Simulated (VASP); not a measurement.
Here is a VASP 6.6.1 calculation.

File INCAR:

```
SYSTEM = C
PREC = Accurate ; ENCUT = 520
EDIFF = 1E-7 ; ISMEAR = 0
SIGMA = 0.05 ; LREAL = .FALSE.
LASPH = .TRUE. ; NELM = 80
ALGO = Normal ; ISIF = 2
LWAVE = .FALSE. ; LCHARG = .FALSE.
GGA = PE ; IVDW = 12
NBANDS = 11
```

File KPOINTS:

```
Automatic mesh
0
G
  15 15 15
  0 0 0
```

Contents of POSCAR:

```
C
1.0
    1.2324809262      0.7115731945      3.3609366220
   -1.2324809262      0.7115731945      3.3609366220
    0.0000000000     -1.4231463891      3.3609366220
C
2
Direct
    0.1654775686      0.1654775686      0.1970976467
    0.8345224314      0.8345224314      0.8029023533
```

Potentials or basis: VASP PAW PBE potentials, release 64 (C).

The run is started by

```sh
$ cat potpaw_PBE.64/C/POTCAR > POTCAR
$ mpirun -np 1 vasp_std > vasp.out
```

Task: Estimate the pressure.

Result: 2.2 GPa.

Task: Estimate the largest force.

Result: 5.819 eV/Å.

Task: Estimate the dispersion energy per atom.

Result: -0.156 eV.

Stress tensor (GPa, compression positive):
```
-3.03  0.00  0.00
 0.00 14.69  8.58
 0.00  8.58 -4.94
```

Caveat: the cell differs from its parent crystal (atoms displaced along several vibrational modes); the stress differs along the axes, from -5 to 15 GPa; forces of over 1 eV/Å act on the atoms, so gaps and moduli don't describe the material at rest.

Time and hardware: the PBE+D3(BJ) single point behind this (2 atoms in its input) took 2.5 min of wall time on one MPI rank of Intel Xeon Platinum 8488C (Sapphire Rapids). The host was shared with other jobs, which can slow a run.
